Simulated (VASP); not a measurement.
# Mo (P-1) in VASP: single point with PBE

Aim: the single point of Mo with PBE.

Everything below comes from runs of VASP 6.6.1. Logs are shortened: lines on timing, memory, paths and dates and some standing lists are left out, and cuts for length are marked.

### 1 The cell of the first run

The typed cell holds 1 atom: a = 2.797 Å, b = 2.815 Å, c = 2.774 Å, α = 59.00°, β = 59.35°, γ = 59.44°.

### 2 Single point, PBE (the cell strained at random)

INCAR reads:

```
ALGO = Normal
EDIFF = 1E-6
ENCUT = 500
GGA = PE
GGA_COMPAT = F
ISIF = 2
ISMEAR = 0
LASPH = T
LCHARG = T
LELF = T
LREAL = F
LVHAR = T
LWAVE = F
NBANDS = 13
NELM = 120
PREC = Accurate
SIGMA = 0.1
```

KPOINTS reads:

```
k-points
0
Gamma
  16 16 16
```

POSCAR reads:

```
Mo
1.0
    0.0171476500      1.9714760000      1.9836063000
    1.9930163500      0.0126340500      1.9881199000
    1.9698640000      1.9528372500      0.0357864000
Mo
1
Direct
    0.0000000000      0.0000000000      0.0000000000
```

Potentials or basis: VASP PAW PBE potentials, release 64 (Mo_sv).

Run with:

```bash
$ cat potpaw_PBE.64/Mo_sv/POTCAR > POTCAR
$ mpirun -np 1 vasp_std > vasp.out
```

OUTCAR:

```text
EDIFF = 1E-6
   ENCUT = 500
   GGA = PE
   ISIF = 2
   ISMEAR = 0
   LASPH = T
   LREAL = F
   NELM = 120
   PREC = Accurate

 ion  position               nearest neighbor table
   1  0.000  0.000  0.000-

  LATTYP: Found a triclinic cell.
 ALAT       =     2.7581607838
 B/A-ratio  =     1.0087484058
 C/A-ratio  =     1.0057519640
 COS(alpha) =     0.0086879196
 COS(beta)  =     0.4888746187
 COS(gamma) =     0.5063888178

  Lattice vectors:

 A1 = (  -1.9527163500,   0.0186387500,   1.9478199000)
 A2 = (  -1.9758687000,   1.9588419500,  -0.0045136000)
 A3 = (  -1.9698640000,  -1.9528372500,  -0.0357864000)

Analysis of symmetry for initial positions (statically):
=====================================================================
 Subroutine PRICEL returns:
 Original cell was already a primitive cell.

 Routine SETGRP: Setting up the symmetry group for a
 triclinic supercell.

 Subroutine GETGRP returns: Found  2 space group operations
 (whereof  2 operations were pure point group operations)
 out of a pool of  2 trial point group operations.

The static configuration has the point symmetry S_2 .

Analysis of symmetry for dynamics (positions and initial velocities):
=====================================================================
 Subroutine PRICEL returns:
 Original cell was already a primitive cell.

 Routine SETGRP: Setting up the symmetry group for a
 triclinic supercell.

 Subroutine GETGRP returns: Found  2 space group operations
 (whereof  2 operations were pure point group operations)
 out of a pool of  2 trial point group operations.

The dynamic configuration has the point symmetry S_2 .

 Subroutine INISYM returns: Found  2 space group operations
 (whereof  2 operations are pure point group operations),
 and found     1 'primitive' translations

----------------------------------------------------------------------------------------

                                     Primitive cell

  volume of cell :      15.1847

  direct lattice vectors                    reciprocal lattice vectors
     0.017147650  1.971476000  1.983606300    -0.255654140  0.253216185  0.254674648
     1.993016350  0.012634050  1.988119900     0.250457172 -0.257287269  0.253548763
     1.969864000  1.952837250  0.035786400     0.256473863  0.258106992 -0.258745732

  length of vectors
     2.796731237  2.815118919  2.774025625     0.440836310  0.439559449  0.446483388

  position of ions in fractional coordinates (direct lattice)
     0.000000000  0.000000000  0.000000000

  ion indices of the primitive-cell ions
   primitive index   ion index
                 1           1

----------------------------------------------------------------------------------------

 KPOINTS: k-points

Automatic generation of k-mesh.
 Grid dimensions read from file:
 generate k-points for:   16   16   16

 Generating k-lattice:

  Cartesian coordinates                     Fractional coordinates (reciprocal lattice)
    -0.015978384  0.015826012  0.015917165     0.062500000  0.000000000 -0.000000000
     0.015653573 -0.016080454  0.015846798     0.000000000  0.062500000 -0.000000000
     0.016029616  0.016131687 -0.016171608     0.000000000  0.000000000  0.062500000

  Length of vectors
     0.027552269  0.027472466  0.027905212

  Shift w.r.t. Gamma in fractional coordinates (k-lattice)
     0.000000000  0.000000000  0.000000000

 Subroutine IBZKPT returns following result:
 ===========================================

 Found   2052 irreducible k-points:

 Following reciprocal coordinates:
            Coordinates               Weight
  0.000000  0.000000  0.000000      1.000000
  0.062500 -0.000000 -0.000000      2.000000
  0.125000 -0.000000 -0.000000      2.000000
  0.187500  0.000000 -0.000000      2.000000
  0.250000 -0.000000 -0.000000      2.000000
  0.312500  0.000000 -0.000000      2.000000
[... 16 lines left out ...]
 -0.187500  0.062500  0.000000      2.000000
 -0.125000  0.062500  0.000000      2.000000
 [... further k-points ...]
   k-points           NKPTS =   2052   k-points in BZ     NKDIM =   2052   number of bands    NBANDS=     13
   number of dos      NEDOS =    301   number of ions     NIONS =      1
   total plane-waves  NPLWV =   9600
   dimension x,y,z NGX =    20 NGY =   24 NGZ =   20
   dimension x,y,z NGXF=    40 NGYF=   48 NGZF=   40
   ions per type =               1
   NGX,Y,Z   is equivalent  to a cutoff of  11.89, 14.17, 11.99 a.u.
   NGXF,Y,Z  is equivalent  to a cutoff of  23.78, 28.35, 23.97 a.u.
 SYSTEM =  unknown system
   PREC   = accura    normal or accurate (medium, high low for compatibility)
   ISTART =      0    job   : 0-new  1-cont  2-samecut
   ICHARG =      2    charge: 1-file 2-atom 10-const
   ISPIN  =      1    spin polarized calculation?
   LNONCOLLINEAR =      F non collinear calculations
   LSORBIT =      F    spin-orbit coupling
   LASPH  =      T    aspherical Exc in radial PAW
   ENCUT  =  500.0 eV  36.75 Ry    6.06 a.u.   5.10  5.13  5.06*2*pi/ulx,y,z
   NELM   =    120;   NELMIN=  2; NELMDL= -5     # of ELM steps
   EDIFF  = 0.1E-05   stopping-criterion for ELM
   LREAL  =      F    real-space projection
[... 7 lines left out ...]
   TEBEG  =    0.0;   TEEND  =   0.0 temperature during run
   PSTRESS=    0.0 pullay stress
   NELECT =      14.0000    total number of electrons
   NUPDOWN=      -1.0000    fix difference up-down
   EMIN   =  10.00;   EMAX   =-10.00  energy-range for DOS
   EFERMI =   0.00;   METHOD = LEGACY
   ISMEAR =     0;   SIGMA  =   0.10  broadening in eV -4-tet -1-fermi 0-gaus
   EFERMI_NEDOS =   21; number of points for ismear=-14 and -15
   IALGO  =     38    algorithm
   IMIX   =      4    mixing-type and parameters
     AMIX     =   0.40;   BMIX     =  1.00
     AMIX_MAG =   1.60;   BMIX_MAG =  1.00
  volume/ion in A,a.u.               =      15.18       102.47
  Fermi-wavevector in a.u.,A,eV,Ry     =   1.593367  3.011027 34.542714  2.538818
  Thomas-Fermi vector in A             =   2.691608
   LORBIT       =      0    0 simple, 1 ext, 2 COOP (PROOUT), +10 PAW based schemes
   GGA     = PE    functional components
   LHFCALC =     F    Hartree Fock is set to
   AEXX    =    0.0000 exact exchange contribution
   IVDW    =     0    specifies the selected vdW correction
   LEPSILON=     F    determine dielectric tensor
   LRPA    =     F    only Hartree local field effects (RPA)
 non-spin polarized calculation
 Gauss-broadening in eV      SIGMA  =   0.10
  energy-cutoff  :      500.00
  volume of cell :       15.18
 maximum number of plane-waves:       396
   NGX = 11   NGY = 11   NGZ = 11

 number of electron      14.0000002 magnetization

 Free energy of the ion-electron system (eV)
  ---------------------------------------------------
  ext. energy  EPLUGINS =         0.00000000
  ---------------------------------------------------
  free energy    TOTEN  =       -10.47584963 eV

  energy without entropy =      -10.46932187  energy(sigma->0) =      -10.47258575

 E-fermi :  12.6309     XC(G=0): -13.5352

 val. band max:       12.6302540881   @ k =   0.2500  -0.0625   0.3750
 cond. band min:      12.6313113085   @ k =   0.3750  -0.0625   0.2500
 fundamental gap:      0.0010572204
 Fermi energy:        12.6308609958

 k-point     1 :       0.0000    0.0000    0.0000
  band No.  band energies     occupation
      1     -48.0649      2.00000
      2     -21.3212      2.00000
      3     -21.2849      2.00000
      4     -21.2422      2.00000
      5       5.7461      2.00000
      6      11.6073      2.00000
      7      11.8193      2.00000
      8      12.0710      2.00000
      9      14.6681      0.00000
     10      14.8058      0.00000
     11      25.7531      0.00000
     12      30.9015      0.00000
     13      31.2868      0.00000

 k-point     2 :       0.0625   -0.0000   -0.0000
  band No.  band energies     occupation
      1     -48.0545      2.00000
      2     -21.3494      2.00000
      3     -21.3218      2.00000
      4     -21.2559      2.00000
      5       5.9159      2.00000
      6      11.6618      2.00000
      7      11.7344      2.00000
      8      12.1396      2.00000
      9      14.6015      0.00000
     10      14.7390      0.00000
     11      26.0857      0.00000
     12      30.5791      0.00000
     13      31.2241      0.00000

 k-point     3 :       0.1250   -0.0000   -0.0000
  band No.  band energies     occupation
      1     -48.0247      2.00000
      2     -21.5213      2.00000
      3     -21.3463      2.00000
      4     -21.2814      2.00000
      5       6.3915      2.00000
      6      11.4351      2.00000
      7      11.8659      2.00000
      8      12.3424      1.99995
      9      14.4672      0.00000
     10      14.6001      0.00000
     11      26.9528      0.00000
     12      29.2785      0.00000
     13      32.1324      0.00000
[... 305 lines left out ...]
 k-point    23 :      -0.1875    0.0625    0.0000
  band No.  band energies     occupation
      1     -47.9553      2.00000
      2     -21.8900      2.00000
      3     -21.4303      2.00000
      4     -21.3304      2.00000
      5       7.4150      2.00000
      6      10.9961      2.00000
      7      12.1109      2.00000
      8      12.6165      1.16102
      9      14.1024      0.00000
     10      15.0855      0.00000
     11      27.3263      0.00000
     12      29.1709      0.00000
     13      33.3702      0.00000

 k-point    24 :      -0.1250    0.0625    0.0000
  band No.  band energies     occupation
      1     -48.0030      2.00000
      2     -21.6257      2.00000
      3     -21.3871      2.00000
      4     -21.2954      2.00000
      5       6.7378      2.00000
      6      11.1903      2.00000
      7      12.0303      2.00000
      8      12.4870      1.95806
      9      14.1528      0.00000
     10      14.8115      0.00000
     11      27.5469      0.00000
     12      28.8960      0.00000
     13      32.1653      0.00000

 [... further k-points ...]

------------------------ aborting loop because EDIFF is reached ----------------------------------------

  FORCE on cell =-STRESS in cart. coord.  units (eV):
  Direction    XX          YY          ZZ          XY          YZ          ZX
  --------------------------------------------------------------------------------------
  -------------------------------------------------------------------------------------
  Total        1.5350936      1.3236346      1.4802287     -0.0364287      0.0262187      0.0222516
  in kB      161.9721099    139.6604669    156.1831490     -3.8436989      2.7664068      2.3478326
  external PRESSURE =     152.6052419 kB  Pullay stress =       0.0000000 kB

 VOLUME and BASIS-vectors are now :
 -----------------------------------------------------------------------------
  energy-cutoff  :      500.00
  volume of cell :       15.18
      direct lattice vectors                 reciprocal lattice vectors
     0.017147650  1.971476000  1.983606300    -0.255654140  0.253216185  0.254674648
     1.993016350  0.012634050  1.988119900     0.250457172 -0.257287269  0.253548763
     1.969864000  1.952837250  0.035786400     0.256473863  0.258106992 -0.258745732

 POSITION                                       TOTAL-FORCE (eV/Angst)
 -----------------------------------------------------------------------------------
      0.00000      0.00000      0.00000         0.000000      0.000000     -0.000000
 -----------------------------------------------------------------------------------
    total drift:                                0.000000      0.000000     -0.000000

  FREE ENERGIE OF THE ION-ELECTRON SYSTEM (eV)
  ---------------------------------------------------
  free  energy   TOTEN  =       -10.4758496306 eV

  energy  without entropy=      -10.4693218650  energy(sigma->0) =      -10.47258575
```

Wall time 3.2 min (1 thread of Intel Xeon 8259CL, shared host); peak memory 0.44 GiB.

Results:

```yaml
Free_energy: -10.4758 eV
Pressure: 15.3 GPa
Band_gap_on_the_k_mesh: zero (bands 7 and 8 overlap by 4.96 eV)
```

Stress tensor (GPa, compression positive):
```
16.20 -0.38  0.23
-0.38 13.97  0.28
 0.23  0.28 15.62
```

Levels at points of the mesh, in eV from the Fermi level:
```
           k point  band 4  band 5  band 6  band 7  band 8  band 9  band 10  band 11
(0.00, 0.00, 0.00)  -33.87   -6.88   -1.02   -0.81   -0.56    2.04     2.17    13.12
(0.50, 0.00, 0.00)  -34.09   -4.87   -1.27   -0.73    1.76    4.21     4.45    11.94
(0.00, 0.50, 0.00)  -34.10   -4.86   -1.14   -0.83    1.71    4.13     4.48    11.88
(0.50, 0.50, 0.00)  -34.45   -5.32   -4.61    4.25    4.35    4.93     5.04    12.86
(0.00, 0.00, 0.50)  -34.14   -4.89   -1.21   -0.94    1.97    4.33     4.47    12.20
(0.50, 0.00, 0.50)  -34.43   -5.33   -4.63    4.27    4.47    4.96     5.01    12.54
(0.00, 0.50, 0.50)  -34.41   -5.32   -4.61    4.27    4.29    4.95     5.00    12.73
(0.50, 0.50, 0.50)  -34.07   -4.85   -1.08   -0.81    1.58    4.16     4.38    11.70
```

Caveat: the cell differs from its parent crystal (the cell strained at random); the cell stands under pressure.
